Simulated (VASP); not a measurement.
# TePb2S (R-3m) in VASP: further runs

The runs below take TePb2S through single point, with LDA.

All numbers are computed with VASP 6.6.1; they aren't measurements. Logs are shortened: lines on timing, memory, paths and dates and some standing lists are left out, and cuts for length are marked.

### 1 The cell of the first run

It takes space group R-3m (No. 166, trigonal). Conventional cell: a = 4.444 Å, b = 4.444 Å, c = 21.780 Å, α = 90.00°, β = 90.00°, γ = 120.00°. Te (site symmetry -3m) has 6 Pb at 3.25 Å and 6 Te at 4.44 Å and 6 S at 4.45 Å within 4.5 Å. Pb (site symmetry 3m) has 3 S at 3.04 Å and 3 Te at 3.25 Å and 3 Pb at 4.16 Å within 4.2 Å. Within 4.0 Å of S (site symmetry -3m) lie 6 Pb at 3.04 Å.

### 2 Single point, LDA

INCAR

```
  ALGO = Normal
  EDIFF = 1E-6
  ENCUT = 500
  GGA_COMPAT = False
  ISIF = 2
  ISMEAR = 0
  LASPH = True
  LCHARG = False
  LREAL = False
  LWAVE = False
  NBANDS = 28
  NELM = 120
  PREC = Accurate
  SIGMA = 0.01
```

KPOINTS

```
k-points
0
Gamma
  4 4 4
```

POSCAR

```
TePb2S
1.0
    2.2219760000      1.2828580000      7.2598920000
   -2.2219760000      1.2828580000      7.2598920000
    0.0000000000     -2.5657170000      7.2598920000
Te Pb S
1 2 1
Direct
    0.5000000000      0.5000000000      0.5000000000
    0.7417120000      0.7417120000      0.7417120000
    0.2582880000      0.2582880000      0.2582880000
    0.0000000000      0.0000000000      0.0000000000
```

Potentials or basis: VASP PAW LDA potentials, release 64 (Te, Pb_d, S).

The run is started by

```
> cat potpaw_LDA.64/Te/POTCAR potpaw_LDA.64/Pb_d/POTCAR potpaw_LDA.64/S/POTCAR > POTCAR
> mpirun -np 1 vasp_std > vasp.out
```

OUTCAR:

```text
EDIFF = 1E-6
   ENCUT = 500
   ISIF = 2
   ISMEAR = 0
   LASPH = True
   LREAL = False
   NELM = 120
   PREC = Accurate

 ion  position               nearest neighbor table
   1  0.500  0.500  0.500-   3 3.25   2 3.25   3 3.25   3 3.25   2 3.25   2 3.25
   2  0.742  0.742  0.742-   4 3.04   4 3.04   4 3.04   1 3.25   1 3.25   1 3.25
   3  0.258  0.258  0.258-   4 3.04   4 3.04   4 3.04   1 3.25   1 3.25   1 3.25
   4  0.000  0.000  0.000-   2 3.04   3 3.04   2 3.04   2 3.04   3 3.04   3 3.04

  LATTYP: Found a trigonal (rhomboedric) cell.
 ALAT       =     7.6999307688
 COS(alpha) =     0.8334536641

  Lattice vectors:

 A1 = (   2.2219760000,   1.2828580000,   7.2598920000)
 A2 = (  -2.2219760000,   1.2828580000,   7.2598920000)
 A3 = (   0.0000000000,  -2.5657170000,   7.2598920000)

Analysis of symmetry for initial positions (statically):
=====================================================================
 Subroutine PRICEL returns:
 Original cell was already a primitive cell.

 Routine SETGRP: Setting up the symmetry group for a
 trigonal (rhombohedral) supercell.

 Subroutine GETGRP returns: Found 12 space group operations
 (whereof 12 operations were pure point group operations)
 out of a pool of 12 trial point group operations.

The static configuration has the point symmetry D_3d.

Analysis of symmetry for dynamics (positions and initial velocities):
=====================================================================
 Subroutine PRICEL returns:
 Original cell was already a primitive cell.

 Routine SETGRP: Setting up the symmetry group for a
 trigonal (rhombohedral) supercell.

 Subroutine GETGRP returns: Found 12 space group operations
 (whereof 12 operations were pure point group operations)
 out of a pool of 12 trial point group operations.

The dynamic configuration has the point symmetry D_3d.

 Subroutine INISYM returns: Found 12 space group operations
 (whereof 12 operations are pure point group operations),
 and found     1 'primitive' translations

----------------------------------------------------------------------------------------

                                     Primitive cell

  volume of cell :     124.1651

  direct lattice vectors                    reciprocal lattice vectors
[... 75 lines left out ...]
   LSORBIT =      F    spin-orbit coupling
   LASPH  =      T    aspherical Exc in radial PAW
   ENCUT  =  500.0 eV  36.75 Ry    6.06 a.u.  14.04 14.04 14.04*2*pi/ulx,y,z
   NELM   =    120;   NELMIN=  2; NELMDL= -5     # of ELM steps
   EDIFF  = 0.1E-05   stopping-criterion for ELM
   LREAL  =      F    real-space projection
   EDIFFG = 0.1E-04   stopping-criterion for IOM
   NSW    =      0    number of steps for IOM
   IBRION =     -1    ionic relax: 0-MD 1-quasi-New 2-CG
   NFREE  =      0    steps in history (QN), initial steepest desc. (CG)
   ISIF   =      2    stress and relaxation
   ISYM   =      2    0-nonsym 1-usesym 2-fastsym
   POTIM  = 0.5000    time-step for ionic-motion
   TEBEG  =    0.0;   TEEND  =   0.0 temperature during run
   PSTRESS=    0.0 pullay stress
   NELECT =      40.0000    total number of electrons
   NUPDOWN=      -1.0000    fix difference up-down
   EMIN   =  10.00;   EMAX   =-10.00  energy-range for DOS
   EFERMI =   0.00;   METHOD = LEGACY
   ISMEAR =     0;   SIGMA  =   0.01  broadening in eV -4-tet -1-fermi 0-gaus
   EFERMI_NEDOS =   21; number of points for ismear=-14 and -15
   IALGO  =     38    algorithm
   IMIX   =      4    mixing-type and parameters
     AMIX     =   0.40;   BMIX     =  1.00
     AMIX_MAG =   1.60;   BMIX_MAG =  1.00
  volume/ion in A,a.u.               =      31.04       209.48
  Fermi-wavevector in a.u.,A,eV,Ry     =   1.122264  2.120771 17.136216  1.259476
  Thomas-Fermi vector in A             =   2.258923
   LORBIT       =      0    0 simple, 1 ext, 2 COOP (PROOUT), +10 PAW based schemes
   GGA     = CA    functional components
   LHFCALC =     F    Hartree Fock is set to
   AEXX    =    0.0000 exact exchange contribution
   IVDW    =     0    specifies the selected vdW correction
   LEPSILON=     F    determine dielectric tensor
   LRPA    =     F    only Hartree local field effects (RPA)
 non-spin polarized calculation
 Gauss-broadening in eV      SIGMA  =   0.01
  energy-cutoff  :      500.00
  volume of cell :      124.17
 maximum number of plane-waves:      3172
   NGX = 29   NGY = 29   NGZ = 29

 number of electron      40.0000000 magnetization

 Free energy of the ion-electron system (eV)
  ---------------------------------------------------
  ext. energy  EPLUGINS =         0.00000000
  ---------------------------------------------------
  free energy    TOTEN  =       -18.55615449 eV

  energy without entropy =      -18.55615449  energy(sigma->0) =      -18.55615449

 E-fermi :   5.0663     XC(G=0):  -9.6170

 val. band max:        4.9524149551   @ k =   0.0000   0.0000   0.0000
 cond. band min:       5.4707135273   @ k =   0.5000   0.5000   0.0000
 fundamental gap:      0.5182985722
 Fermi energy:         5.0663057051

 k-point     1 :       0.0000    0.0000    0.0000
  band No.  band energies     occupation
      1     -11.6895      2.00000
      2     -11.6895      2.00000
      3     -11.6745      2.00000
      4     -11.6745      2.00000
      5     -11.6687      2.00000
      6     -11.6680      2.00000
[... 392 lines left out ...]
     27      10.8285      0.00000
     28      11.7143      0.00000

------------------------ aborting loop because EDIFF is reached ----------------------------------------

  FORCE on cell =-STRESS in cart. coord.  units (eV):
  Direction    XX          YY          ZZ          XY          YZ          ZX
  --------------------------------------------------------------------------------------
  -------------------------------------------------------------------------------------
  Total       -3.0250290     -3.0250285     -3.0956624     -0.0000000      0.0000001      0.0000000
  in kB      -39.0337833    -39.0337767    -39.9452094     -0.0000000      0.0000018      0.0000000
  external PRESSURE =     -39.3375898 kB  Pullay stress =       0.0000000 kB

 VOLUME and BASIS-vectors are now :
 -----------------------------------------------------------------------------
  energy-cutoff  :      500.00
  volume of cell :      124.17
      direct lattice vectors                 reciprocal lattice vectors
     2.221976000  1.282858000  7.259892000     0.225024933  0.129918216  0.045914371
    -2.221976000  1.282858000  7.259892000    -0.225024933  0.129918216  0.045914371
     0.000000000 -2.565717000  7.259892000     0.000000000 -0.259836433  0.045914353

 POSITION                                       TOTAL-FORCE (eV/Angst)
 -----------------------------------------------------------------------------------
      0.00000     -0.00000     10.88984        -0.000000     -0.000000     -0.000000
      0.00000     -0.00000     16.15425        -0.000000     -0.000000      0.022764
      0.00000     -0.00000      5.62543        -0.000000      0.000000     -0.022764
      0.00000      0.00000      0.00000         0.000000     -0.000000      0.000000
 -----------------------------------------------------------------------------------
    total drift:                                0.000000     -0.000000      0.000000

  FREE ENERGIE OF THE ION-ELECTRON SYSTEM (eV)
  ---------------------------------------------------
  free  energy   TOTEN  =       -18.5561544898 eV

  energy  without entropy=      -18.5561544898  energy(sigma->0) =      -18.55615449
```

OSZICAR:

```text
N       E                     dE             d eps       ncg     rms          rms(c)
DAV:   1     0.385022255172E+03    0.38502E+03   -0.17942E+04   728   0.142E+03
DAV:   2     0.205231245735E+02   -0.36450E+03   -0.35424E+03   748   0.378E+02
DAV:   3    -0.174923802321E+02   -0.38016E+02   -0.37056E+02   968   0.138E+02
DAV:   4    -0.191576576976E+02   -0.16653E+01   -0.16596E+01   844   0.310E+01
DAV:   5    -0.192325679069E+02   -0.74910E-01   -0.74902E-01   936   0.656E+00    0.519E+00
DAV:   6    -0.185701018493E+02    0.66247E+00   -0.17087E+00  1020   0.746E+00    0.350E+00
DAV:   7    -0.185624554044E+02    0.76464E-02   -0.27923E-01   808   0.214E+00    0.199E+00
DAV:   8    -0.185570602653E+02    0.53951E-02   -0.29540E-02   928   0.104E+00    0.256E-01
DAV:   9    -0.185560770636E+02    0.98320E-03   -0.39734E-03   900   0.294E-01    0.177E-01
DAV:  10    -0.185561505583E+02   -0.73495E-04   -0.75906E-04   908   0.128E-01    0.688E-02
DAV:  11    -0.185561550588E+02   -0.45005E-05   -0.82388E-05   840   0.501E-02    0.326E-02
DAV:  12    -0.185561546715E+02    0.38726E-06   -0.15790E-05   844   0.198E-02    0.134E-02
DAV:  13    -0.185561544898E+02    0.18177E-06   -0.33043E-06   640   0.143E-02
   1 F= -.18556154E+02 E0= -.18556154E+02  d E =-.409695E-60
```

It took 1.8 min on 1 thread of Intel Xeon 8481C, shared host; peak memory 0.33 GiB.

What came out:

```
Free energy            : -18.5562 eV
Pressure               : -3.9 GPa
Largest force          : 0.023 eV/Å
Band gap on the k mesh : 0.52 eV (least direct gap 0.55 eV)
```

Forces on the atoms (eV/Å):
```
Te   0.000  0.000  0.000
Pb   0.000  0.000  0.023
Pb   0.000  0.000 -0.023
S    0.000  0.000  0.000
```

Stress tensor (GPa, compression positive):
```
-3.90  0.00  0.00
 0.00 -3.90  0.00
 0.00  0.00 -3.99
```

Levels at points of the mesh, in eV from the valence-band top:
```csv
k point,band 17,band 18,band 19,band 20,band 21,band 22,band 23,band 24
"(0.00, 0.00, 0.00)",-1.51,-0.61,-0.61,0.00,0.63,1.60,1.60,4.44
"(0.50, 0.00, 0.00)",-2.60,-1.94,-1.86,-1.69,2.98,3.03,3.36,3.50
"(0.50, 0.50, 0.00)",-2.79,-1.09,-0.95,-0.03,0.52,1.64,1.68,3.70
"(0.50, 0.50, 0.50)",-0.98,-0.83,-0.73,-0.73,2.19,2.49,2.60,2.60
```

Caveat: the cell stands under tension; spin-orbit coupling is left out, which moves the levels of the heavy elements.

### 3 Single point, LDA

INCAR

```
SYSTEM = TePb2S
PREC = Accurate ; ENCUT = 500
EDIFF = 1E-6 ; ISMEAR = 0
SIGMA = 0.01 ; LREAL = .FALSE.
LASPH = .TRUE. ; NELM = 120
ALGO = Normal ; ISIF = 2
LWAVE = .FALSE. ; LCHARG = .TRUE.
GGA = CA ; LELF = .TRUE.
LVHAR = .TRUE. ; NBANDS = 28
GGA_COMPAT = .FALSE.
```

KPOINTS

```
regular mesh
0
G
  2 2 2
  0 0 0
```

POSCAR is that of step 2.

Potentials or basis: VASP PAW LDA potentials, release 64 (Te, Pb_d, S).

The run is started by

```
> cat potpaw_LDA.64/Te/POTCAR potpaw_LDA.64/Pb_d/POTCAR potpaw_LDA.64/S/POTCAR > POTCAR
> mpirun -np 1 vasp_std > vasp.out
```

It took 36 s on 1 thread of Intel Xeon 8481C, shared host; peak memory 0.31 GiB.

The run converged. Its results:

| Property | Result |
| --- | --- |
| Free energy | -17.6897 eV |
| Pressure | -1.6 GPa |
| Largest force | 0.121 eV/Å |
| Band gap on the k mesh | 0.45 eV (least direct gap 0.46 eV) |

Forces on the atoms (eV/Å):
```
Te   0.000  0.000  0.000
Pb   0.000  0.000 -0.121
Pb   0.000  0.000  0.121
S    0.000  0.000  0.000
```

Stress tensor (GPa, compression positive):
```
-0.42  0.00  0.00
 0.00 -0.42  0.00
 0.00  0.00 -3.87
```

Levels at points of the mesh, in eV from the valence-band top:
```csv
k point,band 17,band 18,band 19,band 20,band 21,band 22,band 23,band 24
"(0.00, 0.00, 0.00)",-1.46,-0.56,-0.56,0.00,0.58,1.51,1.51,4.36
"(0.50, 0.00, 0.00)",-2.57,-1.96,-1.84,-1.67,2.97,3.00,3.31,3.51
"(0.50, 0.50, 0.00)",-2.78,-1.04,-0.89,-0.01,0.45,1.56,1.58,3.64
"(0.50, 0.50, 0.50)",-1.00,-0.78,-0.69,-0.69,2.13,2.44,2.53,2.53
```

Caveat: the k points lie up to 0.83 Å⁻¹ apart, too coarse for converged energies, forces and pressures; spin-orbit coupling is left out, which moves the levels of the heavy elements. A k mesh can miss the band edges.

### 4 Single point, LDA

INCAR

```
PREC = Accurate
ENCUT = 500
EDIFF = 1E-6
ISMEAR = 0
SIGMA = 0.01
LREAL = F
LASPH = T
NELM = 120
ALGO = Normal
ISIF = 2
LWAVE = F
LCHARG = F
GGA = CA
NBANDS = 28
GGA_COMPAT = F
```

KPOINTS

```
Automatic mesh
0
Gamma
  5 5 5
```

POSCAR is that of step 3.

The run is started by

```
> cat potpaw_LDA.64/Te/POTCAR potpaw_LDA.64/Pb_d/POTCAR potpaw_LDA.64/S/POTCAR > POTCAR
> mpirun -np 1 vasp_std > vasp.out
```

It took 1.7 min on 1 thread of Intel Xeon 8481C, shared host; peak memory 0.35 GiB.

The run converged. Its results:

* Free energy: -18.5680 eV
* Pressure: -4.0 GPa
* Largest force: 0.028 eV/Å
* Band gap on the k mesh: 0.63 eV

Forces in eV/Å, atoms in the order of the input:
```
Te   0.000  0.000  0.000
Pb   0.000  0.000 -0.028
Pb   0.000  0.000  0.028
S    0.000  0.000  0.000
```

Levels at points of the mesh, in eV from the valence-band top:
```tsv
k point	band 18	band 19	band 20	band 21	band 22	band 23
(0.00, 0.00, 0.00)	-0.62	-0.62	0.00	0.63	1.60	1.60
```

Caveat: the cell stands under tension; spin-orbit coupling is left out, which moves the levels of the heavy elements. A k mesh can miss the band edges.

### 5 The runs side by side

```tsv
k mesh	gap on the mesh (eV)	pressure (GPa)	largest force (eV/Å)
4 × 4 × 4	0.52	-3.9	0.02
2 × 2 × 2	0.45	-1.6	0.12
5 × 5 × 5	0.63	-4.0	0.03
```

Alike in all rows: task single point; level LDA; potentials or basis VASP PAW LDA potentials, release 64 (Te, Pb_d, S); no spin polarisation; cell as given; cutoff (eV) 500; smearing gaussian 0.01 eV.

Caveats: some runs use coarse meshes; spin-orbit coupling is left out, which moves the levels of the heavy elements; the cell stands under tension (at least some runs).

Total energies depend on the potentials used, so only differences within one code and one set of settings carry meaning.
